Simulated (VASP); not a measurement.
# Li2Hg (Fm-3m) in VASP: further runs

Runs on Li2Hg. Level: r2SCAN. Tasks: single point.

Program: VASP 6.6.1. These are calculated values, not measurements. Logs are shortened: lines on timing, memory, paths and dates and some standing lists are left out, and cuts for length are marked.

**1. The cell of the first run**

The structure is cubic, space group Fm-3m (No. 225). The conventional cell has a = 6.148 Å, b = 6.148 Å, c = 6.148 Å, α = 90.00°, β = 90.00°, γ = 90.00°. Hg (site symmetry m-3m) has 8 Li at 2.66 Å within 3.5 Å. Li (site symmetry -43m) has 4 Hg at 2.66 Å and 6 Li at 3.07 Å within 3.5 Å.

**2. Single point, r2SCAN**

The input, POSCAR:

```
Li2Hg
1.0
    0.0000000000      3.0740010000      3.0740010000
    3.0740010000      0.0000000000      3.0740010000
    3.0740010000      3.0740010000      0.0000000000
Hg Li
1 2
Direct
    0.0000000000      0.0000000000      0.0000000000
    0.2500000000      0.2500000000      0.2500000000
    0.7500000000      0.7500000000      0.7500000000
```

The input, INCAR.step1:

```
ALGO     = Normal         # electronic algorithm
EDIFF    = 1E-5           # SCF threshold, eV
ENCUT    = 830            # plane-wave cutoff, eV
GGA      = PE             # functional
GGA_COMPAT= F            
ISMEAR   = 0              # smearing method
LASPH    = T              # aspherical terms in the spheres
LCHARG   = F              # write CHGCAR
LREAL    = F              # projectors in reciprocal space
LWAVE    = T              # write WAVECAR
NBANDS   = 16             # bands
NELM     = 120            # most SCF steps
PREC     = Accurate       # precision mode
SIGMA    = 0.1            # smearing width, eV
```

The input, INCAR.step2:

```
ALGO     = Normal         # electronic algorithm
EDIFF    = 1E-6           # SCF threshold, eV
ENCUT    = 830            # plane-wave cutoff, eV
GGA_COMPAT= F            
ISIF     = 2              # what is computed and relaxed
ISMEAR   = 0              # smearing method
ISTART   = 1            
LASPH    = T              # aspherical terms in the spheres
LCHARG   = F              # write CHGCAR
LMIXTAU  = T            
LREAL    = F              # projectors in reciprocal space
LWAVE    = F              # write WAVECAR
METAGGA  = R2SCAN         # meta-GGA
NBANDS   = 16             # bands
NELM     = 120            # most SCF steps
PREC     = Accurate       # precision mode
SIGMA    = 0.1            # smearing width, eV
```

The input, KPOINTS:

```
k-points
0
Gamma
  5 5 5
```

Potentials or basis: VASP PAW PBE potentials, release 64 (Hg, Li_sv).

Run with:

```bash
$ cat potpaw_PBE.64/Hg/POTCAR potpaw_PBE.64/Li_sv/POTCAR > POTCAR
$ cp INCAR.step1 INCAR
$ mpirun -np 1 vasp_std > vasp.out
$ cp INCAR.step2 INCAR
$ mpirun -np 1 vasp_std > vasp.out
```

OUTCAR:

```text
EDIFF = 1E-6
   ENCUT = 830
   ISIF = 2
   ISMEAR = 0
   ISTART = 1
   LASPH = T
   LREAL = F
   METAGGA = R2SCAN
   NELM = 120
   PREC = Accurate

 ion  position               nearest neighbor table
   1  0.000  0.000  0.000-   2 2.66   3 2.66   3 2.66   3 2.66   3 2.66   2 2.66   2 2.66   2 2.66

   2  0.250  0.250  0.250-   1 2.66   1 2.66   1 2.66   1 2.66
   3  0.750  0.750  0.750-   1 2.66   1 2.66   1 2.66   1 2.66

  LATTYP: Found a face centered cubic cell.
 ALAT       =     6.1480020000

  Lattice vectors:

 A1 = (   0.0000000000,   3.0740010000,   3.0740010000)
 A2 = (   3.0740010000,   0.0000000000,   3.0740010000)
 A3 = (   3.0740010000,   3.0740010000,   0.0000000000)

Analysis of symmetry for initial positions (statically):
=====================================================================
 Subroutine PRICEL returns:
 Original cell was already a primitive cell.

 Routine SETGRP: Setting up the symmetry group for a
 face centered cubic supercell.

 Subroutine GETGRP returns: Found 48 space group operations
 (whereof 48 operations were pure point group operations)
 out of a pool of 48 trial point group operations.

The static configuration has the point symmetry O_h .

Analysis of symmetry for dynamics (positions and initial velocities):
=====================================================================
 Subroutine PRICEL returns:
 Original cell was already a primitive cell.

 Routine SETGRP: Setting up the symmetry group for a
 face centered cubic supercell.

 Subroutine GETGRP returns: Found 48 space group operations
 (whereof 48 operations were pure point group operations)
 out of a pool of 48 trial point group operations.

The dynamic configuration has the point symmetry O_h .

 Subroutine INISYM returns: Found 48 space group operations
 (whereof 48 operations are pure point group operations),
 and found     1 'primitive' translations

----------------------------------------------------------------------------------------

                                     Primitive cell

  volume of cell :      58.0954

  direct lattice vectors                    reciprocal lattice vectors
     0.000000000  3.074001000  3.074001000    -0.162654469  0.162654469  0.162654469
     3.074001000  0.000000000  3.074001000     0.162654469 -0.162654469  0.162654469
     3.074001000  3.074001000  0.000000000     0.162654469  0.162654469 -0.162654469

  length of vectors
     4.347293905  4.347293905  4.347293905     0.281725804  0.281725804  0.281725804

  position of ions in fractional coordinates (direct lattice)
     0.000000000  0.000000000  0.000000000
     0.250000000  0.250000000  0.250000000
     0.750000000  0.750000000  0.750000000

  ion indices of the primitive-cell ions
   primitive index   ion index
                 1           1
                 2           2
                 3           3

----------------------------------------------------------------------------------------

 KPOINTS: k-points

Automatic generation of k-mesh.
 Grid dimensions read from file:
 generate k-points for:    5    5    5

 Generating k-lattice:

  Cartesian coordinates                     Fractional coordinates (reciprocal lattice)
    -0.032530894  0.032530894  0.032530894     0.200000000  0.000000000  0.000000000
     0.032530894 -0.032530894  0.032530894     0.000000000  0.200000000  0.000000000
     0.032530894  0.032530894 -0.032530894     0.000000000  0.000000000  0.200000000

  Length of vectors
     0.056345161  0.056345161  0.056345161

  Shift w.r.t. Gamma in fractional coordinates (k-lattice)
     0.000000000  0.000000000  0.000000000

 Subroutine IBZKPT returns following result:
 ===========================================

 Found     10 irreducible k-points:

 Following reciprocal coordinates:
            Coordinates               Weight
  0.000000  0.000000  0.000000      1.000000
  0.200000  0.000000  0.000000      8.000000
  0.400000  0.000000  0.000000      8.000000
  0.200000  0.200000  0.000000      6.000000
  0.400000  0.200000  0.000000     24.000000
 -0.400000  0.200000  0.000000     24.000000
 -0.200000  0.200000  0.000000     12.000000
  0.400000  0.400000  0.000000      6.000000
 -0.400000  0.400000  0.000000     12.000000
 -0.400000  0.400000  0.200000     24.000000
   k-points           NKPTS =     10   k-points in BZ     NKDIM =     10   number of bands    NBANDS=     16
   number of dos      NEDOS =    301   number of ions     NIONS =      3
   total plane-waves  NPLWV =  74088
   dimension x,y,z NGX =    42 NGY =   42 NGZ =   42
   dimension x,y,z NGXF=    84 NGYF=   84 NGZF=   84
   ions per type =               1   2
   NGX,Y,Z   is equivalent  to a cutoff of  16.06, 16.06, 16.06 a.u.
   NGXF,Y,Z  is equivalent  to a cutoff of  32.12, 32.12, 32.12 a.u.
 SYSTEM =  unknown system
   PREC   = accura    normal or accurate (medium, high low for compatibility)
   ISTART =      1    job   : 0-new  1-cont  2-samecut
   ICHARG =      0    charge: 1-file 2-atom 10-const
   ISPIN  =      1    spin polarized calculation?
   LNONCOLLINEAR =      F non collinear calculations
   LSORBIT =      F    spin-orbit coupling
   LASPH  =      T    aspherical Exc in radial PAW
   ENCUT  =  830.0 eV  61.00 Ry    7.81 a.u.  10.21 10.21 10.21*2*pi/ulx,y,z
   NELM   =    120;   NELMIN=  2; NELMDL=  0     # of ELM steps
   EDIFF  = 0.1E-05   stopping-criterion for ELM
   LREAL  =      F    real-space projection
   EDIFFG = 0.1E-04   stopping-criterion for IOM
   NSW    =      0    number of steps for IOM
   IBRION =     -1    ionic relax: 0-MD 1-quasi-New 2-CG
   NFREE  =      0    steps in history (QN), initial steepest desc. (CG)
   ISIF   =      2    stress and relaxation
   ISYM   =      2    0-nonsym 1-usesym 2-fastsym
   POTIM  = 0.5000    time-step for ionic-motion
   TEBEG  =    0.0;   TEEND  =   0.0 temperature during run
   PSTRESS=    0.0 pullay stress
   NELECT =      18.0000    total number of electrons
   NUPDOWN=      -1.0000    fix difference up-down
   EMIN   =  10.00;   EMAX   =-10.00  energy-range for DOS
   EFERMI =   0.00;   METHOD = LEGACY
   ISMEAR =     0;   SIGMA  =   0.10  broadening in eV -4-tet -1-fermi 0-gaus
   EFERMI_NEDOS =   21; number of points for ismear=-14 and -15
   IALGO  =     38    algorithm
   IMIX   =      4    mixing-type and parameters
     AMIX     =   0.40;   BMIX     =  1.00
     AMIX_MAG =   1.60;   BMIX_MAG =  1.00
  volume/ion in A,a.u.               =      19.37       130.68
  Fermi-wavevector in a.u.,A,eV,Ry     =   1.107775  2.093392 16.696608  1.227166
  Thomas-Fermi vector in A             =   2.244294
   LORBIT       =      0    0 simple, 1 ext, 2 COOP (PROOUT), +10 PAW based schemes
   METAGGA = R2SCAN    functional components
   LHFCALC =     F    Hartree Fock is set to
   AEXX    =    0.0000 exact exchange contribution
   IVDW    =     0    specifies the selected vdW correction
   LEPSILON=     F    determine dielectric tensor
   LRPA    =     F    only Hartree local field effects (RPA)
 non-spin polarized calculation
 Gauss-broadening in eV      SIGMA  =   0.10
  energy-cutoff  :      830.00
  volume of cell :       58.10
 maximum number of plane-waves:      3170
 NGX is ok and might be reduce to    42

 number of electron      17.9999998 magnetization

 Free energy of the ion-electron system (eV)
  ---------------------------------------------------
  ext. energy  EPLUGINS =         0.00000000
  ---------------------------------------------------
  free energy    TOTEN  =       -54.55543172 eV

  energy without entropy =      -54.54846147  energy(sigma->0) =      -54.55194659

 E-fermi :   1.7960     XC(G=0):  -9.3041

 val. band max:        1.6631109186   @ k =  -0.2000   0.2000   0.0000
 cond. band min:       1.8724075464   @ k =  -0.4000   0.4000   0.2000
 fundamental gap:      0.2092966277
 Fermi energy:         1.7960288015

 k-point     1 :       0.0000    0.0000    0.0000
  band No.  band energies     occupation
      1     -46.2631      2.00000
      2     -46.2441      2.00000
      3      -6.3674      2.00000
      4      -6.3674      2.00000
      5      -6.3674      2.00000
      6      -6.0495      2.00000
[... 8 lines left out ...]
     15       9.1929      0.00000
     16      10.9402      0.00000

 k-point     2 :       0.2000    0.0000    0.0000
  band No.  band energies     occupation
      1     -46.2611      2.00000
      2     -46.2459      2.00000
      3      -6.3382      2.00000
      4      -6.3233      2.00000
      5      -6.3233      2.00000
      6      -6.0508      2.00000
[... 8 lines left out ...]
     15      10.5284      0.00000
     16      10.6333      0.00000

 k-point     3 :       0.4000    0.0000    0.0000
  band No.  band energies     occupation
      1     -46.2562      2.00000
      2     -46.2504      2.00000
      3      -6.3066      2.00000
      4      -6.2845      2.00000
      5      -6.2845      2.00000
      6      -6.0153      2.00000
[... 8 lines left out ...]
     15      10.3646      0.00000
     16      13.1370      0.00000

 k-point     4 :       0.2000    0.2000    0.0000
  band No.  band energies     occupation
      1     -46.2607      2.00000
      2     -46.2463      2.00000
      3      -6.3619      2.00000
      4      -6.2770      2.00000
      5      -6.2770      2.00000
      6      -6.1245      2.00000
[... 8 lines left out ...]
     15      11.0019      0.00000
     16      12.3006      0.00000
[... 58 lines left out ...]
 k-point     8 :       0.4000    0.4000    0.0000
  band No.  band energies     occupation
      1     -46.2568      2.00000
      2     -46.2497      2.00000
      3      -6.3531      2.00000
      4      -6.2740      2.00000
      5      -6.1126      2.00000
      6      -6.1126      2.00000
[... 8 lines left out ...]
     15      13.5328      0.00000
     16      15.0009      0.00000

 k-point     9 :      -0.4000    0.4000    0.0000
  band No.  band energies     occupation
      1     -46.2550      2.00000
      2     -46.2514      2.00000
      3      -6.3267      2.00000
      4      -6.2263      2.00000
      5      -6.1155      2.00000
      6      -6.1061      2.00000
[... 8 lines left out ...]
     15      13.3390      0.00000
     16      14.2541      0.00000

 k-point    10 :      -0.4000    0.4000    0.2000
  band No.  band energies     occupation
      1     -46.2547      2.00000
      2     -46.2517      2.00000
      3      -6.2669      2.00000
      4      -6.2299      2.00000
      5      -6.1630      2.00000
      6      -6.1115      2.00000
[... 8 lines left out ...]
     15      12.3153      0.00000
     16      13.9877      0.00000

------------------------ aborting loop because EDIFF is reached ----------------------------------------

  FORCE on cell =-STRESS in cart. coord.  units (eV):
  Direction    XX          YY          ZZ          XY          YZ          ZX
  --------------------------------------------------------------------------------------
  -------------------------------------------------------------------------------------
  Total        1.0637467      1.0637467      1.0637467      0.0000000      0.0000000      0.0000000
  in kB       29.3363985     29.3363985     29.3363985      0.0000000      0.0000000      0.0000000
  external PRESSURE =      29.3363985 kB  Pullay stress =       0.0000000 kB

 VOLUME and BASIS-vectors are now :
 -----------------------------------------------------------------------------
  energy-cutoff  :      830.00
  volume of cell :       58.10
      direct lattice vectors                 reciprocal lattice vectors
     0.000000000  3.074001000  3.074001000    -0.162654469  0.162654469  0.162654469
     3.074001000  0.000000000  3.074001000     0.162654469 -0.162654469  0.162654469
     3.074001000  3.074001000  0.000000000     0.162654469  0.162654469 -0.162654469

 POSITION                                       TOTAL-FORCE (eV/Angst)
 -----------------------------------------------------------------------------------
      0.00000      0.00000      0.00000        -0.000000     -0.000000     -0.000000
      1.53700      1.53700      1.53700        -0.000000      0.000000     -0.000000
      4.61100      4.61100      4.61100         0.000000      0.000000      0.000000
 -----------------------------------------------------------------------------------
    total drift:                               -0.000000      0.000000      0.000000

  FREE ENERGIE OF THE ION-ELECTRON SYSTEM (eV)
  ---------------------------------------------------
  free  energy   TOTEN  =       -54.5554317164 eV

  energy  without entropy=      -54.5484614682  energy(sigma->0) =      -54.55194659
```

Wall time 3 min (1 thread of Intel Xeon (Emerald Rapids), shared host); peak memory 0.29 GiB.

What came out:

| Quantity | Value |
| --- | --- |
| Free energy | -54.5554 eV |
| Pressure | 2.9 GPa |
| Band gap on the k mesh | zero (bands 9 and 10 overlap by 5.41 eV) |

Caveat: the PAW data sets were made with another functional, which shifts forces and pressure a little; spin-orbit coupling is left out, which moves the levels of the heavy elements.

**3. Single point, r2SCAN**

POSCAR is that of step 2.

The input, INCAR.step1:

```
SYSTEM = Li2Hg
ALGO     = Normal         ! electronic algorithm
EDIFF    = 1E-5           ! SCF threshold, eV
ENCUT    = 830            ! plane-wave cutoff, eV
GGA      = PE             ! functional
GGA_COMPAT= .FALSE.      
ISMEAR   = -1             ! smearing method
LASPH    = .TRUE.         ! aspherical terms in the spheres
LCHARG   = .FALSE.        ! write CHGCAR
LREAL    = .FALSE.        ! projectors in reciprocal space
LWAVE    = .TRUE.         ! write WAVECAR
NBANDS   = 16             ! bands
NELM     = 120            ! most SCF steps
PREC     = Accurate       ! precision mode
SIGMA    = 0.1            ! smearing width, eV
```

The input, INCAR.step2:

```
SYSTEM = Li2Hg
ALGO     = Normal         ! electronic algorithm
EDIFF    = 1E-6           ! SCF threshold, eV
ENCUT    = 830            ! plane-wave cutoff, eV
GGA_COMPAT= .FALSE.      
ISIF     = 2              ! what is computed and relaxed
ISMEAR   = -1             ! smearing method
ISTART   = 1            
LASPH    = .TRUE.         ! aspherical terms in the spheres
LCHARG   = .FALSE.        ! write CHGCAR
LMIXTAU  = .TRUE.       
LREAL    = .FALSE.        ! projectors in reciprocal space
LWAVE    = .FALSE.        ! write WAVECAR
METAGGA  = R2SCAN         ! meta-GGA
NBANDS   = 16             ! bands
NELM     = 120            ! most SCF steps
PREC     = Accurate       ! precision mode
SIGMA    = 0.1            ! smearing width, eV
```

The input, KPOINTS:

```
k-points
0
G
  5 5 5
  0 0 0
```

Potentials or basis: VASP PAW PBE potentials, release 64 (Hg, Li_sv).

Run with:

```bash
$ cat potpaw_PBE.64/Hg/POTCAR potpaw_PBE.64/Li_sv/POTCAR > POTCAR
$ cp INCAR.step1 INCAR
$ mpirun -np 1 vasp_std > vasp.out
$ cp INCAR.step2 INCAR
$ mpirun -np 1 vasp_std > vasp.out
```

Wall time 94 s (1 thread of Intel Xeon (Emerald Rapids), shared host); peak memory 0.29 GiB.

It converged, with:

```yaml
Free_energy: -54.5722 eV
Pressure: 2.9 GPa
Band_gap_on_the_k_mesh: zero (bands 9 and 10 overlap by 5.41 eV)
```

Levels at points of the mesh, in eV from the Fermi level:
| k point | band 6 | band 7 | band 8 | band 9 | band 10 | band 11 | band 12 | band 13 |
| --- | --- | --- | --- | --- | --- | --- | --- | --- |
| (0.00, 0.00, 0.00) | -7.82 | -7.82 | -7.24 | 4.83 | 4.83 | 4.83 | 6.33 | 6.33 |

Caveat: the PAW data sets were made with another functional, which shifts forces and pressure a little; spin-orbit coupling is left out, which moves the levels of the heavy elements.

**4. Single point, r2SCAN**

POSCAR is that of step 3.

The input, INCAR.step1:

```
PREC = Accurate ; ENCUT = 830
ISMEAR = -1 ; SIGMA = 0.025
LREAL = False ; LASPH = True
NELM = 120 ; NBANDS = 16
GGA = PE ; ALGO = Normal
EDIFF = 1E-5 ; LWAVE = True
LCHARG = False ; GGA_COMPAT = False
```

The input, INCAR.step2:

```
PREC = Accurate ; ENCUT = 830
EDIFF = 1E-6 ; ISMEAR = -1
SIGMA = 0.025 ; LREAL = False
LASPH = True ; NELM = 120
ALGO = Normal ; ISIF = 2
LWAVE = False ; LCHARG = True
METAGGA = R2SCAN ; LMIXTAU = True
LELF = True ; LVHAR = True
NBANDS = 16 ; ISTART = 1
GGA_COMPAT = False
```

The input, KPOINTS:

```
regular mesh
0
Gamma
  5 5 5
```

Run with:

```bash
$ cat potpaw_PBE.64/Hg/POTCAR potpaw_PBE.64/Li_sv/POTCAR > POTCAR
$ cp INCAR.step1 INCAR
$ mpirun -np 1 vasp_std > vasp.out
$ cp INCAR.step2 INCAR
$ mpirun -np 1 vasp_std > vasp.out
```

Wall time 2.3 min (1 thread of Intel Xeon 8481C, shared host); peak memory 0.29 GiB.

It converged, with:

| Quantity | Value |
| --- | --- |
| Free energy | -54.5533 eV |
| Pressure | 2.9 GPa |
| Band gap on the k mesh | zero (bands 9 and 10 overlap by 5.41 eV) |

Levels at points of the mesh, in eV from the Fermi level:
| k point | band 6 | band 7 | band 8 | band 9 | band 10 | band 11 | band 12 | band 13 |
| --- | --- | --- | --- | --- | --- | --- | --- | --- |
| (0.00, 0.00, 0.00) | -7.87 | -7.87 | -7.30 | 4.78 | 4.78 | 4.78 | 6.28 | 6.28 |

Caveat: the PAW data sets were made with another functional, which shifts forces and pressure a little; spin-orbit coupling is left out, which moves the levels of the heavy elements.

**5. Overview**

| smearing | gap on the mesh (eV) | pressure (GPa) |
| --- | --- | --- |
| gaussian 0.1 eV | none | 2.9 |
| fermi-dirac 0.1 eV | none | 2.9 |
| fermi-dirac 0.025 eV | none | 2.9 |

Alike in all rows: task single point; level r2SCAN; potentials or basis VASP PAW PBE potentials, release 64 (Hg, Li_sv); no spin polarisation; cell as given; k mesh 5 × 5 × 5; cutoff (eV) 830.

Caveats: the PAW data sets were made with another functional, which shifts forces and pressure a little; spin-orbit coupling is left out, which moves the levels of the heavy elements.

Total energies depend on the potentials used, so only differences within one code and one set of settings carry meaning.

The gap in the log of VASP goes by the Fermi energy; the results here count the filled bands.